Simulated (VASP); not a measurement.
# In3GaAs4 (P-43m) in VASP: notebook

Aim: see how the results for In3GaAs4 move with the level of theory and the settings. Levels: LDA, r2SCAN. Tasks: relaxation of the atoms, single point.

Program: VASP 6.6.1. These are calculated values, not measurements. Logs are shortened: lines on timing, memory, paths and dates and some standing lists are left out, and cuts for length are marked.

## Step 1: The cell of the first run

Symmetry: P-43m, No. 215, cubic system. The conventional cell has a = 5.957 Å, b = 5.957 Å, c = 5.957 Å, α = 90.00°, β = 90.00°, γ = 90.00°. Within 3.4 Å of Ga (site symmetry -43m) lie 4 As at 2.58 Å. Within 3.4 Å of In (site symmetry -42m) lie 4 As at 2.58 Å. As (site symmetry 3m) has 1 Ga at 2.58 Å and 3 In at 2.58 Å within 3.4 Å.

## Step 2: Relaxation of the atoms, LDA

INCAR reads:

```
SYSTEM = In3GaAs4
ALGO = Normal
EDIFF = 1E-6
EDIFFG = -0.005
ENCUT = 520
GGA = CA
IBRION = 2
ISIF = 2
ISMEAR = 0
LASPH = .True.
LCHARG = .False.
LREAL = .False.
LWAVE = .False.
NELM = 80
NSW = 80
PREC = Accurate
SIGMA = 0.02
```

KPOINTS reads:

```
k-points
0
Gamma
  5 5 5
  0 0 0
```

POSCAR reads:

```
In3GaAs4
1.0
    5.9570500000      0.0000000000      0.0000000000
    0.0000000000      5.9570500000      0.0000000000
    0.0000000000      0.0000000000      5.9570500000
Ga In As
1 3 4
Direct
    0.0000000000      0.0000000000      0.0000000000
    0.0000000000      0.5000000000      0.5000000000
    0.5000000000      0.0000000000      0.5000000000
    0.5000000000      0.5000000000      0.0000000000
    0.2500000000      0.2500000000      0.2500000000
    0.2500000000      0.7500000000      0.7500000000
    0.7500000000      0.2500000000      0.7500000000
    0.7500000000      0.7500000000      0.2500000000
```

Potentials or basis: VASP PAW LDA potentials, release 64 (Ga_d, In_d, As).

Launch:

```bash
> cat potpaw_LDA.64/Ga_d/POTCAR potpaw_LDA.64/In_d/POTCAR potpaw_LDA.64/As/POTCAR > POTCAR
> mpirun -np 1 vasp_std > vasp.out
```

OUTCAR:

```text
SYSTEM = In3GaAs4
   EDIFF = 1E-6
   EDIFFG = -0.005
   ENCUT = 520
   GGA = CA
   IBRION = 2
   ISIF = 2
   ISMEAR = 0
   LASPH = .True.
   LREAL = .False.
   NELM = 80
   NSW = 80
   PREC = Accurate

 ion  position               nearest neighbor table
   1  0.000  0.000  0.000-   5 2.58   6 2.58   7 2.58   8 2.58
   2  0.000  0.500  0.500-   5 2.58   6 2.58   7 2.58   8 2.58
   3  0.500  0.000  0.500-   5 2.58   6 2.58   7 2.58   8 2.58
   4  0.500  0.500  0.000-   5 2.58   6 2.58   7 2.58   8 2.58
   5  0.250  0.250  0.250-   1 2.58   2 2.58   3 2.58   4 2.58
   6  0.250  0.750  0.750-   1 2.58   2 2.58   3 2.58   4 2.58
   7  0.750  0.250  0.750-   1 2.58   2 2.58   3 2.58   4 2.58
   8  0.750  0.750  0.250-   1 2.58   2 2.58   3 2.58   4 2.58

  LATTYP: Found a simple cubic cell.
 ALAT       =     5.9570500000

  Lattice vectors:

 A1 = (   5.9570500000,   0.0000000000,   0.0000000000)
 A2 = (   0.0000000000,   5.9570500000,   0.0000000000)
 A3 = (   0.0000000000,   0.0000000000,   5.9570500000)

Analysis of symmetry for initial positions (statically):
=====================================================================
 Subroutine PRICEL returns:
 Original cell was already a primitive cell.

 Routine SETGRP: Setting up the symmetry group for a
 simple cubic supercell.

 Subroutine GETGRP returns: Found 24 space group operations
 (whereof 24 operations were pure point group operations)
 out of a pool of 48 trial point group operations.

The static configuration has the point symmetry T_d .

Analysis of symmetry for dynamics (positions and initial velocities):
=====================================================================
 Subroutine PRICEL returns:
 Original cell was already a primitive cell.

 Routine SETGRP: Setting up the symmetry group for a
 simple cubic supercell.

 Subroutine GETGRP returns: Found 24 space group operations
 (whereof 24 operations were pure point group operations)
 out of a pool of 48 trial point group operations.

The dynamic configuration has the point symmetry T_d .

 Subroutine INISYM returns: Found 24 space group operations
 (whereof 24 operations are pure point group operations),
 and found     1 'primitive' translations

----------------------------------------------------------------------------------------

                                     Primitive cell

  volume of cell :     211.3945

  direct lattice vectors                    reciprocal lattice vectors
     5.957050000  0.000000000  0.000000000     0.167868324  0.000000000  0.000000000
     0.000000000  5.957050000  0.000000000     0.000000000  0.167868324  0.000000000
     0.000000000  0.000000000  5.957050000     0.000000000  0.000000000  0.167868324

  length of vectors
     5.957050000  5.957050000  5.957050000     0.167868324  0.167868324  0.167868324

  position of ions in fractional coordinates (direct lattice)
     0.000000000  0.000000000  0.000000000
     0.000000000  0.500000000  0.500000000
     0.500000000  0.000000000  0.500000000
     0.500000000  0.500000000  0.000000000
     0.250000000  0.250000000  0.250000000
     0.250000000  0.750000000  0.750000000
     0.750000000  0.250000000  0.750000000
     0.750000000  0.750000000  0.250000000

  ion indices of the primitive-cell ions
   primitive index   ion index
                 1           1
                 2           2
                 3           3
                 4           4
                 5           5
                 6           6
                 7           7
                 8           8

----------------------------------------------------------------------------------------

 KPOINTS: k-points

Automatic generation of k-mesh.
 Grid dimensions read from file:
 generate k-points for:    5    5    5

 Generating k-lattice:

  Cartesian coordinates                     Fractional coordinates (reciprocal lattice)
     0.033573665  0.000000000  0.000000000     0.200000000  0.000000000  0.000000000
     0.000000000  0.033573665  0.000000000     0.000000000  0.200000000  0.000000000
     0.000000000  0.000000000  0.033573665     0.000000000  0.000000000  0.200000000

  Length of vectors
     0.033573665  0.033573665  0.033573665

  Shift w.r.t. Gamma in fractional coordinates (k-lattice)
     0.000000000  0.000000000  0.000000000

 Subroutine IBZKPT returns following result:
 ===========================================

 Found     10 irreducible k-points:

 Following reciprocal coordinates:
            Coordinates               Weight
  0.000000  0.000000  0.000000      1.000000
  0.200000  0.000000  0.000000      6.000000
  0.400000  0.000000  0.000000      6.000000
  0.200000  0.200000  0.000000     12.000000
  0.400000  0.200000  0.000000     24.000000
  0.400000  0.400000  0.000000     12.000000
  0.200000  0.200000  0.200000      8.000000
  0.400000  0.200000  0.200000     24.000000
  0.400000  0.400000  0.200000     24.000000
  0.400000  0.400000  0.400000      8.000000
   k-points           NKPTS =     10   k-points in BZ     NKDIM =     10   number of bands    NBANDS=     43
   number of dos      NEDOS =    301   number of ions     NIONS =      8
   total plane-waves  NPLWV = 110592
   dimension x,y,z NGX =    48 NGY =   48 NGZ =   48
   dimension x,y,z NGXF=    96 NGYF=   96 NGZF=   96
   ions per type =               1   3   4
   NGX,Y,Z   is equivalent  to a cutoff of  13.40, 13.40, 13.40 a.u.
   NGXF,Y,Z  is equivalent  to a cutoff of  26.79, 26.79, 26.79 a.u.
 SYSTEM =  In3GaAs4
   PREC   = accura    normal or accurate (medium, high low for compatibility)
   ISTART =      0    job   : 0-new  1-cont  2-samecut
   ICHARG =      2    charge: 1-file 2-atom 10-const
   ISPIN  =      1    spin polarized calculation?
   LNONCOLLINEAR =      F non collinear calculations
   LSORBIT =      F    spin-orbit coupling
   LASPH  =      T    aspherical Exc in radial PAW
   ENCUT  =  520.0 eV  38.22 Ry    6.18 a.u.  11.08 11.08 11.08*2*pi/ulx,y,z
   NELM   =     80;   NELMIN=  2; NELMDL= -5     # of ELM steps
   EDIFF  = 0.1E-05   stopping-criterion for ELM
   LREAL  =      F    real-space projection
   EDIFFG = -.5E-02   stopping-criterion for IOM
   NSW    =     80    number of steps for IOM
   IBRION =      2    ionic relax: 0-MD 1-quasi-New 2-CG
   NFREE  =      1    steps in history (QN), initial steepest desc. (CG)
   ISIF   =      2    stress and relaxation
   ISYM   =      2    0-nonsym 1-usesym 2-fastsym
   POTIM  = 0.5000    time-step for ionic-motion
   TEBEG  =    0.0;   TEEND  =   0.0 temperature during run
   PSTRESS=    0.0 pullay stress
   NELECT =      72.0000    total number of electrons
   NUPDOWN=      -1.0000    fix difference up-down
   EMIN   =  10.00;   EMAX   =-10.00  energy-range for DOS
   EFERMI =   0.00;   METHOD = LEGACY
   ISMEAR =     0;   SIGMA  =   0.02  broadening in eV -4-tet -1-fermi 0-gaus
   EFERMI_NEDOS =   21; number of points for ismear=-14 and -15
   IALGO  =     38    algorithm
   IMIX   =      4    mixing-type and parameters
     AMIX     =   0.40;   BMIX     =  1.00
     AMIX_MAG =   1.60;   BMIX_MAG =  1.00
  volume/ion in A,a.u.               =      26.42       178.32
  Fermi-wavevector in a.u.,A,eV,Ry     =   1.143285  2.160495 17.784176  1.307100
  Thomas-Fermi vector in A             =   2.279980
   LORBIT       =      0    0 simple, 1 ext, 2 COOP (PROOUT), +10 PAW based schemes
   GGA     = CA    functional components
   LHFCALC =     F    Hartree Fock is set to
   AEXX    =    0.0000 exact exchange contribution
   IVDW    =     0    specifies the selected vdW correction
   LEPSILON=     F    determine dielectric tensor
   LRPA    =     F    only Hartree local field effects (RPA)
 conjugate gradient relaxation of ions
 non-spin polarized calculation
 Gauss-broadening in eV      SIGMA  =   0.02
  energy-cutoff  :      520.00
  volume of cell :      211.39
 maximum number of plane-waves:      5718
 NGX is ok and might be reduce to    48

--------------------------------------- Ionic step        1  -------------------------------------------

 number of electron      72.0000002 magnetization

 Free energy of the ion-electron system (eV)
  ---------------------------------------------------
  ext. energy  EPLUGINS =         0.00000000
  ---------------------------------------------------
  free energy    TOTEN  =       -36.40047068 eV

  energy without entropy =      -36.40022386  energy(sigma->0) =      -36.40034727

------------------------ aborting loop because EDIFF is reached ----------------------------------------

  FORCE on cell =-STRESS in cart. coord.  units (eV):
  Direction    XX          YY          ZZ          XY          YZ          ZX
  --------------------------------------------------------------------------------------
  -------------------------------------------------------------------------------------
  Total       -0.4672769     -0.4672769     -0.4672769      0.0000000      0.0000000     -0.0000000
  in kB       -3.5415320     -3.5415320     -3.5415320      0.0000000      0.0000000     -0.0000000
  external PRESSURE =      -3.5415320 kB  Pullay stress =       0.0000000 kB
[... 69 lines left out ...]
  energy  without entropy=      -36.5443990518  energy(sigma->0) =      -36.54452246

--------------------------------------- Ionic step        3  -------------------------------------------

 number of electron      72.0000002 magnetization

 Free energy of the ion-electron system (eV)
  ---------------------------------------------------
  ext. energy  EPLUGINS =         0.00000000
  ---------------------------------------------------
  free energy    TOTEN  =       -36.61205626 eV

  energy without entropy =      -36.61180944  energy(sigma->0) =      -36.61193285

 E-fermi :   4.1946     XC(G=0):  -9.5180

 val. band max:        4.1885254134   @ k =   0.0000   0.0000   0.0000
 cond. band min:       4.9709216656   @ k =   0.4000   0.4000   0.4000
 fundamental gap:      0.7823962522
 Fermi energy:         4.1946168170

 k-point     1 :       0.0000    0.0000    0.0000
  band No.  band energies     occupation
      1     -10.7603      2.00000
      2     -10.7603      2.00000
      3     -10.7603      2.00000
      4     -10.6811      2.00000
      5     -10.6811      2.00000
      6     -10.2716      2.00000
[... 484 lines left out ...]
  FREE ENERGIE OF THE ION-ELECTRON SYSTEM (eV)
  ---------------------------------------------------
  free  energy   TOTEN  =       -36.6120562638 eV

  energy  without entropy=      -36.6118094441  energy(sigma->0) =      -36.61193285

 reached required accuracy - stopping structural energy minimisation
```

Run time: 3.3 min. Hardware: 1 thread of Intel Xeon Platinum 8259CL at 2.50GHz (Skylake/Cascade Lake), shared host; peak memory 0.3 GiB.

What came out:

- Free energy: -36.6121 eV
- Energy gained by relaxing: 26.4 meV/atom
- Ionic steps: 3
- Pressure after relaxing: -0.9 GPa
- Band gap on the k mesh: zero (filled and empty bands touch)

The path:
```tsv
step	energy change (eV)	largest force (eV/Å)	pressure (GPa)
1	0.0000	0.9685	-0.35
2	-0.1442	0.5668	-0.68
3	-0.2116	0.0046	-0.92
```

Final structure:
```cif
data_structure
_symmetry_space_group_name_H-M 'P 1'
_symmetry_Int_Tables_number 1
_cell_length_a 5.9570
_cell_length_b 5.9570
_cell_length_c 5.9570
_cell_angle_alpha 90.000
_cell_angle_beta 90.000
_cell_angle_gamma 90.000
_cell_volume 211.39
loop_
_atom_site_label
_atom_site_type_symbol
_atom_site_fract_x
_atom_site_fract_y
_atom_site_fract_z
_atom_site_occupancy
Ga1 Ga 0.00000 0.00000 0.00000 1
In1 In 0.00000 0.50000 0.50000 1
In2 In 0.50000 0.00000 0.50000 1
In3 In 0.50000 0.50000 0.00000 1
As1 As 0.23979 0.23979 0.23979 1
As2 As 0.23979 0.76021 0.76021 1
As3 As 0.76021 0.23979 0.76021 1
As4 As 0.76021 0.76021 0.23979 1
```

Levels at points of the mesh, in eV from the Fermi level:
| k point | band 32 | band 33 | band 34 | band 35 | band 36 | band 37 | band 38 | band 39 | band 40 | band 41 |
| --- | --- | --- | --- | --- | --- | --- | --- | --- | --- | --- |
| (0.00, 0.00, 0.00) | -2.31 | -2.31 | -0.30 | -0.01 | -0.01 | -0.01 | 1.45 | 1.45 | 1.45 | 1.78 |

Caveat: semilocal functionals underestimate gaps, and a narrow one can read as zero; spin-orbit coupling is left out, which moves the levels of the heavy elements.

(Continued in part 2 of 2.)

The gap in the log of VASP goes by the Fermi energy; the results here count the filled bands.